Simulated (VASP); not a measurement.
SiPO4: single point with PBE

SiPO4:

```xyz
6
Lattice="0.0000 4.6405 0.0000 4.6405 0.0000 0.0000 2.3203 2.3203 -3.5565" Properties=species:S:1:pos:R:3 pbc="T T T"
P     0.0000    0.0000    0.0000
Si    2.3203    4.6405   -1.7782
O     2.9607    3.5268   -2.6247
O     1.2065    4.0001   -0.9318
O     6.3204    5.7543   -2.6247
O     3.4340    0.6404   -0.9318
```

```yaml
Program: VASP 6.6.1
Task: single point
Functional: PBE
Potentials_or_basis: VASP PAW PBE potentials, release 64 (P, Si, O)
Cutoff: 600 eV
k_mesh: 5 × 5 × 5
Occupations: fermi-dirac, width 0.0354 eV
Spin: no spin polarisation
```

```
Pressure      : 30.1 GPa
Largest force : 4.553 eV/Å
```

Forces on the atoms (eV/Å):
```
P    0.000  0.000  0.000
Si   0.000  0.000  0.000
O    2.287 -2.986 -2.566
O   -2.986 -2.287  2.566
O   -2.287  2.986 -2.566
O    2.986  2.287  2.566
```

Stress tensor (GPa, compression positive):
```
30.58  0.00  0.00
 0.00 30.58  0.00
 0.00  0.00 29.00
```

Levels at points of the mesh, in eV from the Fermi level:
```tsv
k point	band 13	band 14	band 15	band 16	band 17	band 18	band 19	band 20
(0.00, 0.00, 0.00)	-8.42	-8.31	-7.15	-7.15	-1.39	0.61	2.60	2.60
```

It took 27 s on 1 thread of Intel(R) Xeon(R) 6975P-C (Granite Rapids), on a shared host, peak memory 0.24 GiB.

Caveat: an odd number of electrons without spin polarisation forces a metal; a magnetic or distorted state may lie lower.
